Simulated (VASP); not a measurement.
Write the native input for VASP 6.6.1 that does the following.

```yaml
Task: relaxation of shape and atoms at fixed volume
Functional: PBE
Potentials_or_basis: VASP PAW PBE potentials, release 64 (Ti_sv, O)
Cutoff: 600 eV
k_mesh: 6 × 6 × 10
Occupations: gaussian, width 0.02 eV
Spin: no spin polarisation
Hubbard_terms: Ti d U = 4.0 eV
Dipole_correction: no
Further_INCAR_settings: ALGO = Normal; EDIFF = 1e-06; IBRION = 2; EDIFFG = -0.01; NSW = 50; ISIF = 4
```

The structure of TiO2 lies in POSCAR:

```
TiO2
1.0
    4.5369096638      0.0000000000      0.0000000000
    0.0000000000      4.5369096638      0.0000000000
    0.0000000000      0.0000000000      2.9561515050
Ti O
2 4
Direct
    0.0000000000      0.0000000000      0.0000000000
    0.5000000000      0.5000000000      0.5000000000
    0.3046382586      0.3046382586      0.0000000000
    0.1953617414      0.8046382586      0.5000000000
    0.6953617414      0.6953617414      0.0000000000
    0.8046382586      0.1953617414      0.5000000000
```

These files were run (other wordings do the same):

INCAR

```
SYSTEM = TiO2
PREC     = Accurate       ! precision mode
ENCUT    = 600            ! plane-wave cutoff, eV
EDIFF    = 1E-6           ! SCF threshold, eV
ISMEAR   = 0              ! smearing method
SIGMA    = 0.02           ! smearing width, eV
LREAL    = .FALSE.        ! projectors in reciprocal space
LASPH    = .TRUE.         ! aspherical terms in the spheres
NELM     = 150            ! most SCF steps
ALGO     = Normal         ! electronic algorithm
ISIF     = 4              ! what is computed and relaxed
LWAVE    = .FALSE.        ! write WAVECAR
LCHARG   = .FALSE.        ! write CHGCAR
LMAXMIX  = 4              ! l up to which the mixer works
LDAU     = .TRUE.         ! DFT+U
LDAUTYPE = 2            
LDAUL    = 2 -1           ! shell
LDAUU    = 4 0            ! U, eV
LDAUJ    = 0 0          
LDAUPRINT= 1            
GGA      = PE             ! functional
IBRION   = 2              ! ionic algorithm
NSW      = 50             ! ionic steps
EDIFFG   = -0.01          ! ionic threshold
```

KPOINTS

```
Automatic mesh
0
G
  6 6 10
  0 0 0
```

Potentials or basis: VASP PAW PBE potentials, release 64 (Ti_sv, O).

Command:

```bash
$ cat potpaw_PBE.64/Ti_sv/POTCAR potpaw_PBE.64/O/POTCAR > POTCAR
$ mpirun -np 1 vasp_std > vasp.out
```

It gave:

| Item | Value |
| --- | --- |
| Energy gained by relaxing | 1.2 meV/atom |
| Ionic steps | 3 |
| Pressure after relaxing | 19.1 GPa |
| Largest force after relaxing | 0.009 eV/Å |
| Band gap on the k mesh | 2.39 eV |

Wall time 2.8 min on 1 thread of Intel Xeon 8259CL, on a shared host, peak memory 0.25 GiB.
